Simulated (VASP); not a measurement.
SbW18S35 (a cell with a defect), 54 atoms in the cell. The cell holds a defect, 54 atoms: a = 9.381 Å, b = 9.381 Å, c = 12.165 Å, α = 90.00°, β = 90.00°, γ = 120.00°. 

| Quantity | Value |
| --- | --- |
| Program | VASP 6.6.1 |
| Task | single point |
| Functional | LDA |
| Potentials or basis | VASP PAW LDA potentials, release 64 (W_sv, S, Sb) |
| Cutoff | 400 eV |
| k mesh | 1 × 1 × 1, shifted |
| Occupations | fermi-dirac, width 0.01 eV |
| Spin | no spin polarisation |
| Dipole correction | no |
| Charge | 1 |
| Further INCAR settings | LREAL = Auto; ALGO = Normal; EDIFF = 1e-06; NBANDS = 266; NELECT = 466.0 |

Potentials or basis: VASP PAW LDA potentials, release 64 (W_sv, S, Sb).

Run with:

```console
$ cat potpaw_LDA.64/W_sv/POTCAR potpaw_LDA.64/S/POTCAR potpaw_LDA.64/Sb/POTCAR > POTCAR
$ mpirun -np 1 vasp_std > vasp.out
```

Hardware: 1 thread of Intel Xeon 8259CL, with other jobs on the host.

Task: How long does it take, and how much memory?

Result: It took 46 min on 1 thread of Intel Xeon 8259CL, on a shared host, peak memory 0.89 GiB. Counts: scf iterations 17, k points 6.
